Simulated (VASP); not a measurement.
# Cs (Im-3m) in VASP: further runs

Runs on Cs. Level: PBE. Tasks: single point.

Everything below comes from runs of VASP 6.6.1. Logs are shortened: lines on timing, memory, paths and dates and some standing lists are left out, and cuts for length are marked.

## (1) The cell of the first run

It takes space group Im-3m (No. 229, cubic). The conventional cell has a = 6.045 Å, b = 6.045 Å, c = 6.045 Å, α = 90.00°, β = 90.00°, γ = 90.00°.

## (2) Single point, PBE

The input, INCAR:

```
ALGO = Normal
EDIFF = 1E-7
ENCUT = 520
GGA = PE
ISIF = 2
ISMEAR = -1
LASPH = T
LCHARG = T
LELF = T
LREAL = F
LVHAR = T
LWAVE = F
NBANDS = 10
NELM = 60
PREC = Accurate
SIGMA = 0.05
```

The input, KPOINTS:

```
k-points
0
Gamma
  3 3 3
```

The input, POSCAR:

```
Cs
1.0
   -3.0225000000      3.0225000000      3.0225000000
    3.0225000000     -3.0225000000      3.0225000000
    3.0225000000      3.0225000000     -3.0225000000
Cs
1
Direct
    0.0000000000      0.0000000000      0.0000000000
```

Potentials or basis: VASP PAW PBE potentials, release 64 (Cs_sv).

Launch:

```console
$ cat potpaw_PBE.64/Cs_sv/POTCAR > POTCAR
$ mpirun -np 1 vasp_std > vasp.out
```

OUTCAR:

```text
EDIFF = 1E-7
   ENCUT = 520
   GGA = PE
   ISIF = 2
   ISMEAR = -1
   LASPH = T
   LREAL = F
   NELM = 60
   PREC = Accurate

 ion  position               nearest neighbor table
   1  0.000  0.000  0.000-

  LATTYP: Found a body centered cubic cell.
 ALAT       =     6.0450000000

  Lattice vectors:

 A1 = (  -3.0225000000,   3.0225000000,   3.0225000000)
 A2 = (   3.0225000000,  -3.0225000000,   3.0225000000)
 A3 = (   3.0225000000,   3.0225000000,  -3.0225000000)

Analysis of symmetry for initial positions (statically):
=====================================================================
 Subroutine PRICEL returns:
 Original cell was already a primitive cell.

 Routine SETGRP: Setting up the symmetry group for a
 body centered cubic supercell.

 Subroutine GETGRP returns: Found 48 space group operations
 (whereof 48 operations were pure point group operations)
 out of a pool of 48 trial point group operations.

The static configuration has the point symmetry O_h .

Analysis of symmetry for dynamics (positions and initial velocities):
=====================================================================
 Subroutine PRICEL returns:
 Original cell was already a primitive cell.

 Routine SETGRP: Setting up the symmetry group for a
 body centered cubic supercell.

 Subroutine GETGRP returns: Found 48 space group operations
 (whereof 48 operations were pure point group operations)
 out of a pool of 48 trial point group operations.

The dynamic configuration has the point symmetry O_h .

 Subroutine INISYM returns: Found 48 space group operations
 (whereof 48 operations are pure point group operations),
 and found     1 'primitive' translations

----------------------------------------------------------------------------------------

                                     Primitive cell

  volume of cell :     110.4483

  direct lattice vectors                    reciprocal lattice vectors
    -3.022500000  3.022500000  3.022500000     0.000000000  0.165425972  0.165425972
     3.022500000 -3.022500000  3.022500000     0.165425972  0.000000000  0.165425972
     3.022500000  3.022500000 -3.022500000     0.165425972  0.165425972  0.000000000

  length of vectors
     5.235123566  5.235123566  5.235123566     0.233947653  0.233947653  0.233947653

  position of ions in fractional coordinates (direct lattice)
     0.000000000  0.000000000  0.000000000

  ion indices of the primitive-cell ions
[... 56 lines left out ...]
   NSW    =      0    number of steps for IOM
   IBRION =     -1    ionic relax: 0-MD 1-quasi-New 2-CG
   NFREE  =      0    steps in history (QN), initial steepest desc. (CG)
   ISIF   =      2    stress and relaxation
   ISYM   =      2    0-nonsym 1-usesym 2-fastsym
   POTIM  = 0.5000    time-step for ionic-motion
   TEBEG  =    0.0;   TEEND  =   0.0 temperature during run
   PSTRESS=    0.0 pullay stress
   NELECT =       9.0000    total number of electrons
   NUPDOWN=      -1.0000    fix difference up-down
   EMIN   =  10.00;   EMAX   =-10.00  energy-range for DOS
   EFERMI =   0.00;   METHOD = LEGACY
   ISMEAR =    -1;   SIGMA  =   0.05  broadening in eV -4-tet -1-fermi 0-gaus
   EFERMI_NEDOS =   21; number of points for ismear=-14 and -15
   IALGO  =     38    algorithm
   IMIX   =      4    mixing-type and parameters
     AMIX     =   0.40;   BMIX     =  1.00
     AMIX_MAG =   1.60;   BMIX_MAG =  1.00
  volume/ion in A,a.u.               =     110.45       745.34
  Fermi-wavevector in a.u.,A,eV,Ry     =   0.709746  1.341225  6.853782  0.503739
  Thomas-Fermi vector in A             =   1.796409
   LORBIT       =      0    0 simple, 1 ext, 2 COOP (PROOUT), +10 PAW based schemes
   GGA     = PE    functional components
   LHFCALC =     F    Hartree Fock is set to
   AEXX    =    0.0000 exact exchange contribution
   IVDW    =     0    specifies the selected vdW correction
   LEPSILON=     F    determine dielectric tensor
   LRPA    =     F    only Hartree local field effects (RPA)
 non-spin polarized calculation
  energy-cutoff  :      520.00
  volume of cell :      110.45
 maximum number of plane-waves:      3043
   NGX = 19   NGY = 19   NGZ = 19

 number of electron       8.9999998 magnetization

 Free energy of the ion-electron system (eV)
  ---------------------------------------------------
  ext. energy  EPLUGINS =         0.00000000
  ---------------------------------------------------
  free energy    TOTEN  =        -0.92846886 eV

  energy without entropy =       -0.92209409  energy(sigma->0) =       -0.92528147

 E-fermi :   0.6717     XC(G=0):  -5.5107

 val. band max:       -0.0569267859   @ k =   0.3333   0.0000   0.0000
 cond. band min:       0.7915564441   @ k =  -0.3333   0.3333   0.3333
 fundamental gap:      0.8484832300
 Fermi energy:         0.6716617232

 k-point     1 :       0.0000    0.0000    0.0000
  band No.  band energies     occupation
      1     -23.2849      2.00000
      2     -10.0204      2.00000
      3     -10.0204      2.00000
      4     -10.0204      2.00000
      5      -1.1632      2.00000
      6       3.0709      0.00000
      7       3.0709      0.00000
      8       3.0709      0.00000
      9       3.9593      0.00000
     10       3.9593      0.00000
[... 27 lines left out ...]
 k-point     4 :      -0.3333    0.3333    0.3333
  band No.  band energies     occupation
      1     -23.2737      2.00000
      2     -10.1242      2.00000
      3     -10.1029      2.00000
      4     -10.1029      2.00000
      5       0.7916      0.16667
      6       1.5821      0.00000
      7       3.0270      0.00000
      8       3.0270      0.00000
      9       3.3115      0.00000
     10       4.3590      0.00000

------------------------ aborting loop because EDIFF is reached ----------------------------------------

  FORCE on cell =-STRESS in cart. coord.  units (eV):
  Direction    XX          YY          ZZ          XY          YZ          ZX
  --------------------------------------------------------------------------------------
  -------------------------------------------------------------------------------------
  Total        0.0275272      0.0275272      0.0275272      0.0000000      0.0000000      0.0000000
  in kB        0.3993131      0.3993131      0.3993131      0.0000000      0.0000000      0.0000000
  external PRESSURE =       0.3993131 kB  Pullay stress =       0.0000000 kB

 VOLUME and BASIS-vectors are now :
 -----------------------------------------------------------------------------
  energy-cutoff  :      520.00
  volume of cell :      110.45
      direct lattice vectors                 reciprocal lattice vectors
    -3.022500000  3.022500000  3.022500000     0.000000000  0.165425972  0.165425972
     3.022500000 -3.022500000  3.022500000     0.165425972  0.000000000  0.165425972
     3.022500000  3.022500000 -3.022500000     0.165425972  0.165425972  0.000000000

 POSITION                                       TOTAL-FORCE (eV/Angst)
 -----------------------------------------------------------------------------------
      0.00000      0.00000      0.00000         0.000000     -0.000000      0.000000
 -----------------------------------------------------------------------------------
    total drift:                               -0.000000     -0.000000     -0.000000

  FREE ENERGIE OF THE ION-ELECTRON SYSTEM (eV)
  ---------------------------------------------------
  free  energy   TOTEN  =        -0.9284688627 eV

  energy  without entropy=       -0.9220940863  energy(sigma->0) =       -0.92528147
```

stdout:

```text
POSCAR found type information on POSCAR Cs
 POSCAR found :  1 types and       1 ions
 scaLAPACK will be used
 LDA part: xc-table for (Slater+PW92), standard interpolation
 POSCAR, INCAR and KPOINTS ok, starting setup
 FFT: planning ... GRIDC
 FFT: planning ... GRID_SOFT
 FFT: planning ... GRID
 WAVECAR not read
 entering main loop
```

It took 4.5 s on 1 thread of Intel Xeon 6975P-C (Granite Rapids), shared host; peak memory 0.22 GiB.

What came out:

```yaml
Free_energy: -0.9285 eV
Pressure: 0.0 GPa
Band_gap_on_the_k_mesh: zero (an odd number of electrons rules out a gap without spin polarisation)
```

Caveat: the k points lie up to 0.49 Å⁻¹ apart, too coarse for converged energies and pressures of a metal; spin-orbit coupling is left out, which moves the levels of the heavy elements.

## (3) Single point, PBE

The input, INCAR:

```
  PREC = Accurate
  ENCUT = 520
  EDIFF = 1E-7
  ISMEAR = -1
  SIGMA = 0.05
  LREAL = False
  LASPH = True
  NELM = 80
  ALGO = Normal
  ISIF = 2
  LWAVE = False
  LCHARG = False
  GGA = PE
  NBANDS = 10
```

The input, KPOINTS:

```
Automatic mesh
0
Gamma
  4 4 4
```

POSCAR is that of step 2.

Potentials or basis: VASP PAW PBE potentials, release 64 (Cs_sv).

Launch:

```console
$ cat potpaw_PBE.64/Cs_sv/POTCAR > POTCAR
$ mpirun -np 1 vasp_std > vasp.out
```

OUTCAR:

```text
PREC = Accurate
   ENCUT = 520
   EDIFF = 1E-7
   ISMEAR = -1
   LREAL = False
   LASPH = True
   NELM = 80
   ISIF = 2
   GGA = PE

 ion  position               nearest neighbor table
   1  0.000  0.000  0.000-

  LATTYP: Found a body centered cubic cell.
 ALAT       =     6.0450000000

  Lattice vectors:

 A1 = (  -3.0225000000,   3.0225000000,   3.0225000000)
[... 264 lines left out ...]
      7       3.6775      0.00000
      8       3.6775      0.00000
      9       3.6775      0.00000
     10       5.0949      0.00000

------------------------ aborting loop because EDIFF is reached ----------------------------------------

  FORCE on cell =-STRESS in cart. coord.  units (eV):
  Direction    XX          YY          ZZ          XY          YZ          ZX
  --------------------------------------------------------------------------------------
  -------------------------------------------------------------------------------------
  Total        0.0906751      0.0906751      0.0906751      0.0000000      0.0000000      0.0000000
  in kB        1.3153448      1.3153448      1.3153448      0.0000000      0.0000000      0.0000000
  external PRESSURE =       1.3153448 kB  Pullay stress =       0.0000000 kB

 VOLUME and BASIS-vectors are now :
 -----------------------------------------------------------------------------
  energy-cutoff  :      520.00
  volume of cell :      110.45
      direct lattice vectors                 reciprocal lattice vectors
    -3.022500000  3.022500000  3.022500000     0.000000000  0.165425972  0.165425972
     3.022500000 -3.022500000  3.022500000     0.165425972  0.000000000  0.165425972
     3.022500000  3.022500000 -3.022500000     0.165425972  0.165425972  0.000000000

 POSITION                                       TOTAL-FORCE (eV/Angst)
 -----------------------------------------------------------------------------------
      0.00000      0.00000      0.00000        -0.000000      0.000000     -0.000000
 -----------------------------------------------------------------------------------
    total drift:                               -0.000000      0.000000     -0.000000

  FREE ENERGIE OF THE ION-ELECTRON SYSTEM (eV)
  ---------------------------------------------------
  free  energy   TOTEN  =        -0.8113460406 eV

  energy  without entropy=       -0.7793020221  energy(sigma->0) =       -0.79532403
```

OSZICAR:

```text
N       E                     dE             d eps       ncg     rms          rms(c)
DAV:   1     0.481079195477E+02    0.48108E+02   -0.30853E+03   160   0.639E+02
DAV:   2     0.348214299782E+01   -0.44626E+02   -0.43550E+02   228   0.108E+02
DAV:   3    -0.745358895517E+00   -0.42275E+01   -0.42209E+01   188   0.358E+01
DAV:   4    -0.809899804968E+00   -0.64541E-01   -0.64529E-01   194   0.518E+00
DAV:   5    -0.810246475805E+00   -0.34667E-03   -0.34665E-03   214   0.335E-01    0.128E-01
DAV:   6    -0.810496532603E+00   -0.25006E-03   -0.14183E-03   180   0.183E-01    0.850E-02
DAV:   7    -0.811231029125E+00   -0.73450E-03   -0.30349E-03   190   0.276E-01    0.370E-02
DAV:   8    -0.811345562895E+00   -0.11453E-03   -0.13038E-04   174   0.743E-02    0.389E-03
DAV:   9    -0.811346727005E+00   -0.11641E-05   -0.29268E-06   230   0.943E-03    0.268E-03
DAV:  10    -0.811345814559E+00    0.91245E-06   -0.62535E-07   198   0.418E-03    0.458E-04
DAV:  11    -0.811345960752E+00   -0.14619E-06   -0.14821E-08   112   0.738E-04    0.173E-04
DAV:  12    -0.811346040630E+00   -0.79878E-07   -0.60482E-09    90   0.417E-04
   1 F= -.81134604E+00 E0= -.79532403E+00  d E =-.320440E-01
```

stdout:

```text
POSCAR found type information on POSCAR Cs
 POSCAR found :  1 types and       1 ions
 scaLAPACK will be used
 LDA part: xc-table for (Slater+PW92), standard interpolation
 POSCAR, INCAR and KPOINTS ok, starting setup
 FFT: planning ... GRIDC
 FFT: planning ... GRID_SOFT
 FFT: planning ... GRID
 WAVECAR not read
 entering main loop
```

Run time: 5.6 s. Hardware: 1 thread of Intel Xeon 6975P-C (Granite Rapids), shared host; peak memory 0.23 GiB.

What came out:

| Quantity | Value |
| --- | --- |
| Free energy | -0.8113 eV |
| Pressure | 0.1 GPa |
| Band gap on the k mesh | zero (an odd number of electrons rules out a gap without spin polarisation) |

Caveat: the k points lie up to 0.37 Å⁻¹ apart, too coarse for converged energies and pressures of a metal; spin-orbit coupling is left out, which moves the levels of the heavy elements.

[end of part 1 of 2]

The gap in the log of VASP goes by the Fermi energy; the results here count the filled bands.